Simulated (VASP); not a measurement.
Write the native input for VASP 6.6.1 that does the following.

```yaml
Task: single point
Functional: PBE
Potentials_or_basis: VASP PAW PBE potentials, release 64 (La, Fe, O)
Cutoff: 600 eV
k_mesh: 6 × 6 × 4
Occupations: gaussian, width 0.1 eV
Spin: collinear spin, ferromagnetic start
Starting_moments: "[0.0, 4.0, 4.0, 0.0] μB"
Dipole_correction: no
Further_INCAR_settings: ALGO = Normal; EDIFF = 1e-06; NBANDS = 28
```

The structure of LaFe2O lies in POSCAR:

```
LaFe2O
1.0
    2.8446221942      0.0000000000      0.0000000000
    0.0000000000      2.8446221942      0.0000000000
    0.0000000000      0.0000000000      7.6356933539
La Fe O
1 2 1
Direct
    0.0000000000      0.0000000000      0.0000000000
    0.5000000000      0.5000000000      0.3413107289
    0.5000000000      0.5000000000      0.6586892711
    0.0000000000      0.0000000000      0.5000000000
```

The cell was generated, and may not be a known phase.

One way to write it, as run:

INCAR

```
SYSTEM = LaFe2O
  ALGO = Normal
  EDIFF = 1E-6
  ENCUT = 600
  GGA = PE
  GGA_COMPAT = .False.
  ISIF = 2
  ISMEAR = 0
  ISPIN = 2
  LASPH = .True.
  LCHARG = .False.
  LMAXMIX = 6
  LORBIT = 11
  LREAL = .False.
  LWAVE = .False.
  MAGMOM = 0 4 4 0
  NBANDS = 28
  NELM = 200
  PREC = Accurate
  SIGMA = 0.1
```

KPOINTS

```
k-points
0
Gamma
  6 6 4
  0 0 0
```

Potentials or basis: VASP PAW PBE potentials, release 64 (La, Fe, O).

Run with:

```bash
$ cat potpaw_PBE.64/La/POTCAR potpaw_PBE.64/Fe/POTCAR potpaw_PBE.64/O/POTCAR > POTCAR
$ mpirun -np 1 vasp_std > vasp.out
```

It gave:

```
Pressure                                              : -0.2 GPa
Largest force                                         : 0.008 eV/Å
Net moment                                            : 6.32 μB per cell
Site moments                                          : La -0.10; Fe +3.10; O +0.23 μB
Valence electrons inside the program's atomic spheres : La 9.10; Fe 6.76; O 4.87
```

Caveat: the k points lie up to 0.37 Å⁻¹ apart; the run started ferromagnetic, and an antiferromagnetic order may lie lower in energy.

It took 6.7 min on 1 thread of Oxide Virtual Turin-like Processor (shared host), peak memory 0.27 GiB.
